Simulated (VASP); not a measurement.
Runs of VASP 6.6.1 on InP. The structure is that of space group F-43m (No. 216), or close to it. The cells are those of the table. 

```csv
cell,gap on the mesh (eV),pressure (GPa),largest force (eV/Å)
"a = 4.145, b = 4.061 Å, angles 60.7, 61.3, 60.7°, 2 atoms",0.41,(b),0.30
"a = 4.145, b = 4.207 Å, angles 59.5, 59.0, 59.5°, 2 atoms",0.44,-0.9,0.22
"a = 4.144, b = 4.175 Å, angles 59.8, 59.5, 59.8°, 2 atoms",0.47,-1.0,0.11
"a = 4.144, b = 4.165 Å, angles 59.8, 59.7, 59.8°, 2 atoms",0.47,-1.0,0.07
"a = 4.145, b = 4.196 Å, angles 59.6, 59.2, 59.6°, 2 atoms",0.45,-0.9,0.19
"a = 4.145, b = 4.217 Å, angles 59.4, 58.8, 59.4°, 2 atoms",(c),-0.9,0.26
"a = 4.144, b = 4.155 Å, angles 59.9, 59.8, 59.9°, 2 atoms",0.48,-1.0,(a)
"a = 4.144, b = 4.103 Å, angles 60.3, 60.7, 60.3°, 2 atoms",0.46,-1.0,0.15
```

Alike in all rows: task single point; level LDA; potentials or basis VASP PAW LDA potentials, release 64 (In_d, P); no spin polarisation; k mesh 4 × 4 × 4; cutoff (eV) 500; smearing gaussian 0.05 eV.

Fill in the values left out.

(a) 0.04; (b) -0.8; (c) 0.43.

Caveats: all runs use coarse meshes; spin-orbit coupling is left out, which moves the levels of the heavy elements.

A k mesh can miss the band edges, and the runs leave out spin-orbit coupling on In.

Timing: 8 timed runs behind this (LDA single point; inputs of 2 atoms) took 7.1 to 9.6 s of wall time each (median 8.1 s), on one MPI rank of Intel Xeon 6975P-C (Granite Rapids). Launch command: `mpirun -np 1 vasp_std > vasp.out`. The hosts were shared with other jobs, which can slow a run.
